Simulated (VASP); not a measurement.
# CoSi (P2_13) in VASP: notebook, part 2 of 2

VASP 6.6.1. The steps go on from the part before.

**3. Relaxation of cell and atoms, PBEsol**

INCAR reads:

```
ALGO     = Normal         # electronic algorithm
EDIFF    = 1E-7           # SCF threshold, eV
EDIFFG   = -0.001         # ionic threshold
ENCUT    = 600            # plane-wave cutoff, eV
GGA      = PS             # functional
IBRION   = 2              # ionic algorithm
ISIF     = 3              # what is computed and relaxed
ISMEAR   = -1             # smearing method
LASPH    = True           # aspherical terms in the spheres
LCHARG   = False          # write CHGCAR
LREAL    = False          # projectors in reciprocal space
LWAVE    = False          # write WAVECAR
NELM     = 100            # most SCF steps
NSW      = 80             # ionic steps
PREC     = Accurate       # precision mode
SIGMA    = 0.15           # smearing width, eV
```

KPOINTS reads:

```
k-points
0
Gamma
  8 8 8
```

POSCAR reads:

```
CoSi
1.0
    4.3858255811      0.0000000000      0.0000000000
    0.0000000000      4.3858255811      0.0000000000
    0.0000000000      0.0000000000      4.3858255811
Co Si
4 4
Direct
    0.1456444659      0.1456444659      0.1456444659
    0.3543555341      0.8543555341      0.6456444659
    0.6456444659      0.3543555341      0.8543555341
    0.8543555341      0.6456444659      0.3543555341
    0.8433288443      0.8433288443      0.8433288443
    0.6566711557      0.1566711557      0.3433288443
    0.3433288443      0.6566711557      0.1566711557
    0.1566711557      0.3433288443      0.6566711557
```

Potentials or basis: VASP PAW PBE potentials, release 64 (Co, Si).

Command:

```
> cat potpaw_PBE.64/Co/POTCAR potpaw_PBE.64/Si/POTCAR > POTCAR
> mpirun -np 1 vasp_std > vasp.out
```

OUTCAR:

```text
EDIFF = 1E-7
   EDIFFG = -0.001
   ENCUT = 600
   GGA = PS
   IBRION = 2
   ISIF = 3
   ISMEAR = -1
   LASPH = True
   LREAL = False
   NELM = 100
   NSW = 80
   PREC = Accurate

 ion  position               nearest neighbor table
   1  0.146  0.146  0.146-   5 2.30   6 2.31   7 2.31   8 2.31   7 2.40   8 2.40   6 2.40   4 2.70
                             4 2.70   2 2.70   2 2.70   3 2.70   3 2.70
   2  0.354  0.854  0.646-   6 2.30   5 2.31   7 2.31   8 2.31   7 2.40   8 2.40   5 2.40   3 2.70
                             3 2.70   1 2.70   4 2.70   4 2.70   1 2.70
   3  0.646  0.354  0.854-   7 2.30   8 2.31   5 2.31   6 2.31   8 2.40   6 2.40   5 2.40   2 2.70
                             2 2.70   1 2.70   4 2.70   4 2.70   1 2.70
   4  0.854  0.646  0.354-   8 2.30   7 2.31   5 2.31   6 2.31   6 2.40   5 2.40   7 2.40   1 2.70
                             1 2.70   2 2.70   3 2.70   2 2.70   3 2.70
   5  0.843  0.843  0.843-   1 2.30   2 2.31   3 2.31   4 2.31   3 2.40   4 2.40   2 2.40   6 2.71
                             7 2.71   8 2.71   6 2.71   8 2.71   7 2.71
   6  0.657  0.157  0.343-   2 2.30   1 2.31   3 2.31   4 2.31   3 2.40   4 2.40   1 2.40   8 2.71
                             5 2.71   5 2.71   7 2.71   7 2.71   8 2.71
   7  0.343  0.657  0.157-   3 2.30   4 2.31   1 2.31   2 2.31   4 2.40   2 2.40   1 2.40   8 2.71
                             5 2.71   8 2.71   6 2.71   6 2.71   5 2.71
   8  0.157  0.343  0.657-   4 2.30   3 2.31   1 2.31   2 2.31   2 2.40   1 2.40   3 2.40   7 2.71
                             5 2.71   7 2.71   5 2.71   6 2.71   6 2.71

  LATTYP: Found a simple cubic cell.
 ALAT       =     4.3858255811

  Lattice vectors:

 A1 = (   4.3858255811,   0.0000000000,   0.0000000000)
 A2 = (   0.0000000000,   4.3858255811,   0.0000000000)
 A3 = (   0.0000000000,   0.0000000000,   4.3858255811)

Analysis of symmetry for initial positions (statically):
=====================================================================
 Subroutine PRICEL returns:
 Original cell was already a primitive cell.

 Routine SETGRP: Setting up the symmetry group for a
 simple cubic supercell.

 Subroutine GETGRP returns: Found 12 space group operations
 (whereof  3 operations were pure point group operations)
[... 169 lines left out ...]

 number of electron      51.9999988 magnetization

 Free energy of the ion-electron system (eV)
  ---------------------------------------------------
  ext. energy  EPLUGINS =         0.00000000
  ---------------------------------------------------
  free energy    TOTEN  =       -59.90388016 eV

  energy without entropy =      -59.70054726  energy(sigma->0) =      -59.80221371

------------------------ aborting loop because EDIFF is reached ----------------------------------------

  FORCE on cell =-STRESS in cart. coord.  units (eV):
  Direction    XX          YY          ZZ          XY          YZ          ZX
  --------------------------------------------------------------------------------------
  -------------------------------------------------------------------------------------
  Total        0.2440739      0.2440739      0.2440739      0.0000000      0.0000000      0.0000000
  in kB        4.6353000      4.6353000      4.6353000      0.0000000      0.0000000      0.0000000
  external PRESSURE =       4.6353000 kB  Pullay stress =       0.0000000 kB
[... 107 lines left out ...]
  FREE ENERGIE OF THE ION-ELECTRON SYSTEM (eV)
  ---------------------------------------------------
  free  energy   TOTEN  =       -59.9041133037 eV

  energy  without entropy=      -59.6998837647  energy(sigma->0) =      -59.80199853

[... ionic steps 4 to 9 ...]

--------------------------------------- Ionic step       10  -------------------------------------------

 number of electron      51.9999988 magnetization

------------------------ aborting loop because EDIFF is reached ----------------------------------------
[... 79 lines left out ...]
--------------------------------------- Ionic step       12  -------------------------------------------

 number of electron      51.9999988 magnetization

 Free energy of the ion-electron system (eV)
  ---------------------------------------------------
  ext. energy  EPLUGINS =         0.00000000
  ---------------------------------------------------
  free energy    TOTEN  =       -59.90413165 eV

  energy without entropy =      -59.69976264  energy(sigma->0) =      -59.80194714

 E-fermi :  12.5800     XC(G=0): -13.1193

 val. band max:       12.4358596960   @ k =   0.5000   0.5000   0.3750
 cond. band min:      12.5805708888   @ k =   0.3750   0.3750   0.3750
 fundamental gap:      0.1447111927
 Fermi energy:        12.5799886190

 k-point     1 :       0.0000    0.0000    0.0000
  band No.  band energies     occupation
      1      -1.4687      2.00000
      2       4.1377      2.00000
      3       4.1377      2.00000
      4       4.1377      2.00000
      5       6.8129      2.00000
      6       6.8129      2.00000
[... 805 lines left out ...]
     30      14.5227      0.00000
     31      15.4037      0.00000

 [... further k-points ...]
[... 5 lines left out ...]
  --------------------------------------------------------------------------------------
  -------------------------------------------------------------------------------------
  Total        0.0068932      0.0068932      0.0068932      0.0000000      0.0000000      0.0000000
  in kB        0.1306531      0.1306531      0.1306531      0.0000000      0.0000000      0.0000000
  external PRESSURE =       0.1306531 kB  Pullay stress =       0.0000000 kB
[... 23 lines left out ...]
  FREE ENERGIE OF THE ION-ELECTRON SYSTEM (eV)
  ---------------------------------------------------
  free  energy   TOTEN  =       -59.9041316514 eV

  energy  without entropy=      -59.6997626353  energy(sigma->0) =      -59.80194714

 reached required accuracy - stopping structural energy minimisation
```

It took 5.6 min on 1 thread of Intel Xeon 6975P-C (Granite Rapids), shared host; peak memory 0.28 GiB.

What came out:

```yaml
Free_energy: -59.9041 eV
Relaxed_volume: 10.57 Å³/atom
Relaxed_cell: a = 4.389 Å, b = 4.389 Å, c = 4.389 Å, α = 90.00°, β = 90.00°, γ = 90.00°
Space_group_after_relaxing_to_0.1_Å: P2_13 (No. 198)
Energy_gained_by_relaxing: 0.0 meV/atom
Ionic_steps: 12
Pressure_after_relaxing: 0.0 GPa
Band_gap_on_the_k_mesh: zero (bands 26 and 27 overlap by 0.22 eV)
```

The path:
| step | energy change (eV) | largest force (eV/Å) | pressure (GPa) | volume (Å³) |
| --- | --- | --- | --- | --- |
| 1 | 0.0000 | 0.0057 | 0.46 | 84.36 |
| 2 | 0.0002 | 0.0127 | -0.60 | 84.74 |
| 3 | -0.0002 | 0.0087 | 0.00 | 84.52 |
| 4 | -0.0002 | 0.0088 | 0.00 | 84.53 |
| 5 | -0.0001 | 0.0107 | -0.31 | 84.63 |
| 6 | -0.0002 | 0.0088 | -0.01 | 84.53 |
| 7 | -0.0002 | 0.0059 | 0.03 | 84.53 |
| 8 | -0.0003 | 0.0020 | -0.02 | 84.54 |
| 9 | -0.0003 | 0.0003 | -0.06 | 84.54 |
| 10 | -0.0002 | 0.0030 | 0.10 | 84.50 |
| 11 | -0.0003 | 0.0008 | 0.03 | 84.53 |
| 12 | -0.0003 | 0.0005 | 0.01 | 84.53 |

Final structure:
```yaml
crystal:
  lattice:
    - [4.38872, 0.00000, 0.00000]
    - [0.00000, 4.38872, 0.00000]
    - [0.00000, 0.00000, 4.38872]
  atoms:
    - { symbol: Co, position: [0.14549, 0.14549, 0.14549] }
    - { symbol: Co, position: [0.35451, 0.85451, 0.64549] }
    - { symbol: Co, position: [0.64549, 0.35451, 0.85451] }
    - { symbol: Co, position: [0.85451, 0.64549, 0.35451] }
    - { symbol: Si, position: [0.84330, 0.84330, 0.84330] }
    - { symbol: Si, position: [0.65670, 0.15670, 0.34330] }
    - { symbol: Si, position: [0.34330, 0.65670, 0.15670] }
    - { symbol: Si, position: [0.15670, 0.34330, 0.65670] }
```

Caveat: the PAW data sets were made with another functional, which shifts forces and pressure a little; the run has no spin polarisation. Spin polarisation is off, so any magnetic state and its effect on volume and gap are missing.

**4. Single point, PBEsol**

INCAR reads:

```
PREC     = Accurate       # precision mode
ENCUT    = 520            # plane-wave cutoff, eV
EDIFF    = 1E-6           # SCF threshold, eV
ISMEAR   = 0              # smearing method
SIGMA    = 0.1            # smearing width, eV
LREAL    = F              # projectors in reciprocal space
LASPH    = T              # aspherical terms in the spheres
NELM     = 60             # most SCF steps
ALGO     = Normal         # electronic algorithm
ISIF     = 2              # what is computed and relaxed
LWAVE    = F              # write WAVECAR
LCHARG   = F              # write CHGCAR
GGA      = PS             # functional
NBANDS   = 36             # bands
```

KPOINTS reads:

```
regular mesh
0
Gamma
  8 8 8
```

POSCAR reads:

```
CoSi
1.0
    4.3858255942      0.0000000000      0.0000000000
    0.0000000000      4.3858255942      0.0000000000
    0.0000000000      0.0000000000      4.3858255942
Co Si
4 4
Direct
    0.1456444670      0.1456444670      0.1456444670
    0.3543555330      0.8543555330      0.6456444670
    0.6456444670      0.3543555330      0.8543555330
    0.8543555330      0.6456444670      0.3543555330
    0.8433288428      0.8433288428      0.8433288428
    0.6566711572      0.1566711572      0.3433288428
    0.3433288428      0.6566711572      0.1566711572
    0.1566711572      0.3433288428      0.6566711572
```

Command:

```
> cat potpaw_PBE.64/Co/POTCAR potpaw_PBE.64/Si/POTCAR > POTCAR
> mpirun -np 1 vasp_std > vasp.out
```

Wall time 69 s (1 thread of Intel Xeon 6975P-C (Granite Rapids), shared host); peak memory 0.25 GiB.

It converged, with:

```yaml
Free_energy: -59.8271 eV
Pressure: 0.2 GPa
Largest_force: 0.008 eV/Å
Band_gap_on_the_k_mesh: zero (bands 26 and 27 overlap by 0.23 eV)
```

Forces in eV/Å, atoms in the order of the input:
```
Co   0.005  0.005  0.005
Co  -0.005 -0.005  0.005
Co   0.005 -0.005 -0.005
Co  -0.005  0.005 -0.005
Si   0.000  0.000  0.000
Si   0.000  0.000  0.000
Si   0.000  0.000  0.000
Si   0.000  0.000  0.000
```

Levels at points of the mesh, in eV from the Fermi level:
| k point | band 23 | band 24 | band 25 | band 26 | band 27 | band 28 | band 29 | band 30 |
| --- | --- | --- | --- | --- | --- | --- | --- | --- |
| (0.00, 0.00, 0.00) | -0.82 | -0.82 | -0.02 | -0.02 | -0.02 | 2.64 | 2.64 | 2.64 |
| (0.50, 0.00, 0.00) | -0.69 | -0.69 | -0.52 | -0.52 | 1.03 | 1.03 | 1.59 | 1.59 |
| (0.50, 0.50, 0.00) | -1.05 | -1.05 | -0.05 | -0.05 | 0.61 | 0.61 | 2.12 | 2.12 |
| (0.50, 0.50, 0.50) | -1.29 | -1.29 | -0.24 | -0.24 | -0.24 | -0.24 | 5.61 | 5.61 |

Caveat: the PAW data sets were made with another functional, which shifts forces and pressure a little; the run has no spin polarisation. Spin polarisation is off, so any magnetic state and its effect on volume and gap are missing.

**5. Single point, PBEsol**

INCAR reads:

```
SYSTEM = CoSi
  ALGO = Normal
  EDIFF = 1E-7
  ENCUT = 520
  GGA = PS
  ISIF = 2
  ISMEAR = -1
  LASPH = .TRUE.
  LCHARG = .FALSE.
  LREAL = .FALSE.
  LWAVE = .FALSE.
  NBANDS = 36
  NELM = 80
  PREC = Accurate
  SIGMA = 0.15
```

KPOINTS reads:

```
k-points
0
G
  8 8 8
  0 0 0
```

POSCAR reads:

```
CoSi
1.0
    4.3878958399      0.0000000000      0.0000000000
    0.0000000000      4.3878958399      0.0000000000
    0.0000000000      0.0000000000      4.3878958399
Co Si
4 4
Direct
    0.1453757191      0.1453757191      0.1453757191
    0.3546242809      0.8546242809      0.6453757191
    0.6453757191      0.3546242809      0.8546242809
    0.8546242809      0.6453757191      0.3546242809
    0.8432734665      0.8432734665      0.8432734665
    0.6567265335      0.1567265335      0.3432734665
    0.3432734665      0.6567265335      0.1567265335
    0.1567265335      0.3432734665      0.6567265335
```

Command:

```
> cat potpaw_PBE.64/Co/POTCAR potpaw_PBE.64/Si/POTCAR > POTCAR
> mpirun -np 1 vasp_std > vasp.out
```

Run time: 63 s. Hardware: 1 thread of Intel Xeon 6975P-C (Granite Rapids), shared host; peak memory 0.26 GiB.

The run converged. Its results:

```yaml
Free_energy: -59.9044 eV
Pressure: 0.2 GPa
Largest_force: 0.009 eV/Å
Band_gap_on_the_k_mesh: zero (bands 26 and 27 overlap by 0.22 eV)
```

Forces in eV/Å, atoms in the order of the input:
```
Co   0.005  0.005  0.005
Co  -0.005 -0.005  0.005
Co   0.005 -0.005 -0.005
Co  -0.005  0.005 -0.005
Si   0.002  0.002  0.002
Si  -0.002 -0.002  0.002
Si   0.002 -0.002 -0.002
Si  -0.002  0.002 -0.002
```

Levels at points of the mesh, in eV from the Fermi level:
| k point | band 24 | band 25 | band 26 | band 27 | band 28 | band 29 |
| --- | --- | --- | --- | --- | --- | --- |
| (0.00, 0.00, 0.00) | -0.95 | -0.15 | -0.15 | -0.15 | 2.51 | 2.51 |
| (0.50, 0.00, 0.00) | -0.81 | -0.65 | -0.65 | 0.90 | 0.90 | 1.46 |
| (0.50, 0.50, 0.00) | -1.18 | -0.18 | -0.18 | 0.48 | 0.48 | 1.98 |
| (0.50, 0.50, 0.50) | -1.42 | -0.37 | -0.37 | -0.37 | -0.37 | 5.48 |

Caveat: the PAW data sets were made with another functional, which shifts forces and pressure a little; the run has no spin polarisation. Spin polarisation is off, so any magnetic state and its effect on volume and gap are missing.

**6. Overview**

| task | cell | cutoff (eV) | smearing | gap on the mesh (eV) | pressure (GPa) | largest force (eV/Å) |
| --- | --- | --- | --- | --- | --- | --- |
| single point | a = 4.388 Å, 8 atoms | 520 | fermi-dirac 0.15 eV | none | 0.2 | 0.01 |
| relaxation of cell and atoms | relaxed from a = 4.386 Å, 8 atoms | 600 | fermi-dirac 0.15 eV | none | 0.0 | - |
| single point | a = 4.386 Å, 8 atoms | 520 | gaussian 0.1 eV | none | 0.2 | 0.01 |

Alike in all rows: level PBEsol; potentials or basis VASP PAW PBE potentials, release 64 (Co, Si); no spin polarisation; k mesh 8 × 8 × 8.

Caveats: the PAW data sets were made with another functional, which shifts forces and pressure a little; the run has no spin polarisation.

Absolute energies hang on the potentials; compare differences alone.
